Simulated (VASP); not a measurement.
# Rh in VASP: single point with PBE+D3(BJ)

Aim: the single point of Rh with PBE+D3(BJ).

Program: VASP 6.6.1. These are calculated values, not measurements. Logs are shortened: lines on timing, memory, paths and dates and some standing lists are left out, and cuts for length are marked.

### Step 1. The cell of the first run

The cell holds a slab with vacuum, 12 atoms: a = 5.365 Å, b = 5.365 Å, c = 22.380 Å, α = 90.00°, β = 90.00°, γ = 120.00°.

### Step 2. Single point, PBE+D3(BJ)

Input file INCAR:

```
ALGO     = Normal         # electronic algorithm
DIPOL    = 0.5 0.5 0.454
EDIFF    = 1E-6           # SCF threshold, eV
ENCUT    = 520            # plane-wave cutoff, eV
GGA      = PE             # functional
IDIPOL   = 3            
ISIF     = 2              # what is computed and relaxed
ISMEAR   = 0              # smearing method
IVDW     = 12             # dispersion correction
LASPH    = T              # aspherical terms in the spheres
LCHARG   = F              # write CHGCAR
LDIPOL   = T            
LREAL    = F              # projectors in reciprocal space
LWAVE    = F              # write WAVECAR
NBANDS   = 102            # bands
NELM     = 80             # most SCF steps
PREC     = Accurate       # precision mode
SIGMA    = 0.1            # smearing width, eV
```

Input file KPOINTS:

```
k-points
0
Gamma
  4 4 1
```

Input file POSCAR:

```
Rh
1.0
    5.3647950069      0.0000000000      0.0000000000
   -2.6823975034      4.6460487620      0.0000000000
    0.0000000000      0.0000000000     22.3803367805
Rh
12
Direct
    0.3333333333      0.1666666667      0.3574566406
    0.3333333333      0.6666666667      0.3574566406
    0.8333333333      0.1666666667      0.3574566406
    0.8333333333      0.6666666667      0.3574566406
    0.6663427716      0.3336578568      0.4538376191
    0.6666592052      0.8329747581      0.4538826680
    0.1670695425      0.3335085636      0.4538882493
    0.1667758947      0.8332166008      0.4533503399
    0.0007050030      0.5004790918      0.5492080004
    0.0008785286     -0.0006992026      0.5493659187
    0.5015063341      0.4983373706      0.5517034176
    0.4995956923     -0.0005751723      0.5491923208
```

Potentials or basis: VASP PAW PBE potentials, release 64 (Rh_pv).

On the command line:

```bash
> cat potpaw_PBE.64/Rh_pv/POTCAR > POTCAR
> mpirun -np 1 vasp_std > vasp.out
```

OUTCAR:

```text
EDIFF = 1E-6
   ENCUT = 520
   GGA = PE
   ISIF = 2
   ISMEAR = 0
   IVDW = 12
   LASPH = T
   LREAL = F
   NELM = 80
   PREC = Accurate
 IVDW          = 12

 ion  position               nearest neighbor table
   1  0.333  0.167  0.357-   8 2.65   5 2.65   7 2.66   2 2.68   2 2.68   4 2.68   4 2.68   3 2.68
                             3 2.68
   2  0.333  0.667  0.357-   8 2.65   7 2.66   6 2.66   1 2.68   1 2.68   3 2.68   3 2.68   4 2.68
                             4 2.68
   3  0.833  0.167  0.357-   5 2.66   6 2.66   7 2.66   4 2.68   4 2.68   2 2.68   2 2.68   1 2.68
                             1 2.68
   4  0.833  0.667  0.357-   8 2.65   5 2.65   6 2.66   3 2.68   3 2.68   1 2.68   1 2.68   2 2.68
                             2 2.68
   5  0.666  0.334  0.454-  12 2.64   9 2.64   4 2.65   1 2.65   3 2.66  11 2.67   6 2.68   7 2.68
                             8 2.68   8 2.68   7 2.69   6 2.69
   6  0.667  0.833  0.454-  12 2.64  10 2.64   4 2.66   2 2.66   3 2.66   5 2.68   7 2.68   8 2.68
                             8 2.68   7 2.68  11 2.69   5 2.69
   7  0.167  0.334  0.454-   9 2.64  10 2.64   1 2.66   2 2.66   3 2.66   5 2.68   6 2.68   8 2.68
                             8 2.68  11 2.68   6 2.68   5 2.69
   8  0.167  0.833  0.453-  12 2.64   9 2.64  10 2.65   2 2.65   4 2.65   1 2.65   7 2.68   5 2.68
                             6 2.68   5 2.68   6 2.68   7 2.68
   9  0.001  0.500  0.549-   7 2.64   5 2.64   8 2.64  11 2.67  10 2.68  12 2.68  12 2.69  10 2.69
                            11 2.69
  10  0.001  0.999  0.549-   7 2.64   6 2.64   8 2.65  12 2.68   9 2.68  11 2.68  11 2.68   9 2.69
                            12 2.69
  11  0.502  0.498  0.552-  12 2.67   5 2.67   9 2.67  10 2.68  10 2.68   7 2.68   6 2.69   9 2.69
                            12 2.69
  12  0.500  0.999  0.549-   6 2.64   5 2.64   8 2.64  11 2.67  10 2.68   9 2.68   9 2.69  10 2.69
                            11 2.69

  LATTYP: Found a hexagonal cell.
 ALAT       =     5.3647950069
 C/A-ratio  =     4.1717039983

  Lattice vectors:

 A1 = (   5.3647950069,   0.0000000000,   0.0000000000)
 A2 = (  -2.6823975034,   4.6460487620,   0.0000000000)
 A3 = (   0.0000000000,   0.0000000000,  22.3803367805)

Analysis of symmetry for initial positions (statically):
=====================================================================
 Subroutine PRICEL returns:
 Original cell was already a primitive cell.

 Routine SETGRP: Setting up the symmetry group for a
 hexagonal supercell.

 Subroutine GETGRP returns: Found  1 space group operations
 (whereof  1 operations were pure point group operations)
 out of a pool of 24 trial point group operations.

The static configuration has the point symmetry C_1 .

Analysis of symmetry for dynamics (positions and initial velocities):
=====================================================================
 Subroutine PRICEL returns:
 Original cell was already a primitive cell.

 Routine SETGRP: Setting up the symmetry group for a
 hexagonal supercell.

 Subroutine GETGRP returns: Found  1 space group operations
 (whereof  1 operations were pure point group operations)
 out of a pool of 24 trial point group operations.

The dynamic configuration has the point symmetry C_1 .

 Subroutine INISYM returns: Found  1 space group operations
 (whereof  1 operations are pure point group operations),
 and found     1 'primitive' translations

----------------------------------------------------------------------------------------

                                     Primitive cell

  volume of cell :     557.8321

  direct lattice vectors                    reciprocal lattice vectors
     5.364795007  0.000000000  0.000000000     0.186400412  0.107618328  0.000000000
    -2.682397503  4.646048762  0.000000000     0.000000000  0.215236656  0.000000000
     0.000000000  0.000000000 22.380336780     0.000000000  0.000000000  0.044682080

  length of vectors
     5.364795007  5.364795007 22.380336780     0.215236656  0.215236656  0.044682080

  position of ions in fractional coordinates (direct lattice)
     0.333333333  0.166666667  0.357456641
     0.333333333  0.666666667  0.357456641
     0.833333333  0.166666667  0.357456641
     0.833333333  0.666666667  0.357456641
     0.666342772  0.333657857  0.453837619
     0.666659205  0.832974758  0.453882668
[... 42 lines left out ...]

 Subroutine IBZKPT returns following result:
 ===========================================

 Found     10 irreducible k-points:

 Following reciprocal coordinates:
            Coordinates               Weight
  0.000000  0.000000  0.000000      1.000000
  0.250000  0.000000  0.000000      2.000000
  0.000000  0.250000  0.000000      2.000000
 -0.250000  0.250000  0.000000      2.000000
  0.500000  0.000000  0.000000      1.000000
  0.000000  0.500000  0.000000      1.000000
  0.500000  0.500000  0.000000      1.000000
  0.250000  0.250000  0.000000      2.000000
 -0.250000  0.500000  0.000000      2.000000
  0.500000  0.250000  0.000000      2.000000
   k-points           NKPTS =     10   k-points in BZ     NKDIM =     10   number of bands    NBANDS=    102
   number of dos      NEDOS =    301   number of ions     NIONS =     12
   total plane-waves  NPLWV = 268800
   dimension x,y,z NGX =    40 NGY =   40 NGZ =  168
   dimension x,y,z NGXF=    80 NGYF=   80 NGZF=  336
   ions per type =              12
   NGX,Y,Z   is equivalent  to a cutoff of  12.40, 12.40, 12.48 a.u.
   NGXF,Y,Z  is equivalent  to a cutoff of  24.79, 24.79, 24.96 a.u.
 SYSTEM =  unknown system
   PREC   = accura    normal or accurate (medium, high low for compatibility)
   ISTART =      0    job   : 0-new  1-cont  2-samecut
   ICHARG =      2    charge: 1-file 2-atom 10-const
   ISPIN  =      1    spin polarized calculation?
   LNONCOLLINEAR =      F non collinear calculations
   LSORBIT =      F    spin-orbit coupling
   LASPH  =      T    aspherical Exc in radial PAW
   ENCUT  =  520.0 eV  38.22 Ry    6.18 a.u.   9.97  9.97 41.61*2*pi/ulx,y,z
   NELM   =     80;   NELMIN=  2; NELMDL= -5     # of ELM steps
   EDIFF  = 0.1E-05   stopping-criterion for ELM
   LREAL  =      F    real-space projection
   EDIFFG = 0.1E-04   stopping-criterion for IOM
   NSW    =      0    number of steps for IOM
   IBRION =     -1    ionic relax: 0-MD 1-quasi-New 2-CG
   NFREE  =      0    steps in history (QN), initial steepest desc. (CG)
   ISIF   =      2    stress and relaxation
   ISYM   =      2    0-nonsym 1-usesym 2-fastsym
   POTIM  = 0.5000    time-step for ionic-motion
   TEBEG  =    0.0;   TEEND  =   0.0 temperature during run
   PSTRESS=    0.0 pullay stress
   NELECT =     180.0000    total number of electrons
   NUPDOWN=      -1.0000    fix difference up-down
   EMIN   =  10.00;   EMAX   =-10.00  energy-range for DOS
   EFERMI =   0.00;   METHOD = LEGACY
   ISMEAR =     0;   SIGMA  =   0.10  broadening in eV -4-tet -1-fermi 0-gaus
   EFERMI_NEDOS =   21; number of points for ismear=-14 and -15
   IALGO  =     38    algorithm
   IMIX   =      4    mixing-type and parameters
     AMIX     =   0.40;   BMIX     =  1.00
     AMIX_MAG =   1.60;   BMIX_MAG =  1.00
  volume/ion in A,a.u.               =      46.49       313.70
  Fermi-wavevector in a.u.,A,eV,Ry     =   1.122874  2.121925 17.154862  1.260847
  Thomas-Fermi vector in A             =   2.259537
   LORBIT       =      0    0 simple, 1 ext, 2 COOP (PROOUT), +10 PAW based schemes
   GGA     = PE    functional components
   LHFCALC =     F    Hartree Fock is set to
   AEXX    =    0.0000 exact exchange contribution
   IVDW    =    12    specifies the selected vdW correction
   LEPSILON=     F    determine dielectric tensor
   LRPA    =     F    only Hartree local field effects (RPA)
 non-spin polarized calculation
 Gauss-broadening in eV      SIGMA  =   0.10
  energy-cutoff  :      520.00
  volume of cell :      557.83
 maximum number of plane-waves:     15072
   NGX = 19   NGY = 19   NGZ = 83

 dipolmoment           0.000000      0.000000      0.000031 electrons x Angstroem

 number of electron     180.0000006 magnetization

 dipolmoment           0.000000      0.000000     -0.000051 electrons x Angstroem

 Free energy of the ion-electron system (eV)
  ---------------------------------------------------
  ext. energy  EPLUGINS =         0.00000000
  ---------------------------------------------------
  free energy    TOTEN  =       -80.78545130 eV

  energy without entropy =      -80.65154646  energy(sigma->0) =      -80.71849888

 E-fermi :  -0.0410     XC(G=0):  -4.9686

 val. band max:       -0.0630868698   @ k =  -0.2500   0.2500   0.0000
 cond. band min:      -0.0210997929   @ k =  -0.2500   0.5000   0.0000
 fundamental gap:      0.0419870770
 Fermi energy:        -0.0409844109

 k-point     1 :       0.0000    0.0000    0.0000
  band No.  band energies     occupation
      1     -47.1719      2.00000
      2     -47.1707      2.00000
      3     -47.1521      2.00000
      4     -47.0970      2.00000
      5     -47.0322      2.00000
      6     -47.0134      2.00000
[... 1039 lines left out ...]
    101       1.2548      0.00000
    102       1.2688      0.00000

------------------------ aborting loop because EDIFF is reached ----------------------------------------

 vacuum level on the upper side and lower side of the slab       (xc-potential included)        -0.092        -0.094

 Edisp (eV)   -5.19675

 E8    (eV) :    -2.4457

  FORCE on cell =-STRESS in cart. coord.  units (eV):
  Direction    XX          YY          ZZ          XY          YZ          ZX
  --------------------------------------------------------------------------------------
  -------------------------------------------------------------------------------------
  Total      -6.80405    -6.83854    -0.23084    -0.03284     0.04995    -0.09231
  in kB     -19.54225   -19.64132    -0.66301    -0.09431     0.14347    -0.26514
  external pressure =      -13.28 kB  Pullay stress =        0.00 kB

 VOLUME and BASIS-vectors are now :
 -----------------------------------------------------------------------------
  energy-cutoff  :      520.00
  volume of cell :      557.83
      direct lattice vectors                 reciprocal lattice vectors
     5.364795007  0.000000000  0.000000000     0.186400412  0.107618328  0.000000000
    -2.682397503  4.646048762  0.000000000     0.000000000  0.215236656  0.000000000
     0.000000000  0.000000000 22.380336780     0.000000000  0.000000000  0.044682080

 POSITION                                       TOTAL-FORCE (eV/Angst)
 -----------------------------------------------------------------------------------
      1.34120      0.77434      8.00000        -0.002838      0.032382      0.011191
     -0.00000      3.09737      8.00000         0.028337     -0.015787      0.019361
      4.02360      0.77434      8.00000         0.000948     -0.000032      0.043226
      2.68240      3.09737      8.00000        -0.028633     -0.013896      0.010767
      2.67979      1.55019     10.15704         0.000599      0.000251     -0.037759
      1.34212      3.87004     10.15805         0.003085     -0.040797     -0.018099
      0.00169      1.54950     10.15817         0.040814      0.011154     -0.020482
     -1.34030      3.87116     10.14613         0.000706      0.002233     -0.050130
     -1.33870      2.32525     12.29146         0.033932     -0.028392      0.131332
     -2.67581      4.64280     12.29499        -0.032009      0.012752      0.101882
      1.35374      2.31530     12.34731        -0.090433      0.060348     -0.325222
     -0.00063      4.64338     12.29111         0.045491     -0.020215      0.133934
 -----------------------------------------------------------------------------------
    total drift:                               -0.000020      0.000006      0.002223

  FREE ENERGIE OF THE ION-ELECTRON SYSTEM (eV)
  ---------------------------------------------------
  free  energy   TOTEN  =       -85.9822006923 eV

  energy  without entropy=      -85.8482958497  energy(sigma->0) =      -85.91524827

 vacuum level on the upper side and lower side of the slab         5.000         4.998
```

It took 12 min on 1 thread of AMD EPYC 9R45 (Zen 5), shared host; peak memory 0.76 GiB.

What came out:

```
Free energy                : -85.9822 eV
Largest force              : 0.343 eV/Å
Band gap on the k mesh     : zero (bands 90 and 91 overlap by 0.77 eV)
Dispersion energy per atom : -0.433 eV
```

Forces in eV/Å, atoms in the order of the input:
```
Rh  -0.003  0.032  0.011
Rh   0.028 -0.016  0.019
Rh   0.001  0.000  0.043
Rh  -0.029 -0.014  0.011
Rh   0.001  0.000 -0.038
Rh   0.003 -0.041 -0.018
Rh   0.041  0.011 -0.020
Rh   0.001  0.002 -0.050
Rh   0.034 -0.028  0.131
Rh  -0.032  0.013  0.102
Rh  -0.090  0.060 -0.325
Rh   0.045 -0.020  0.134
```

The gap in the log of VASP goes by the Fermi energy; the results here count the filled bands.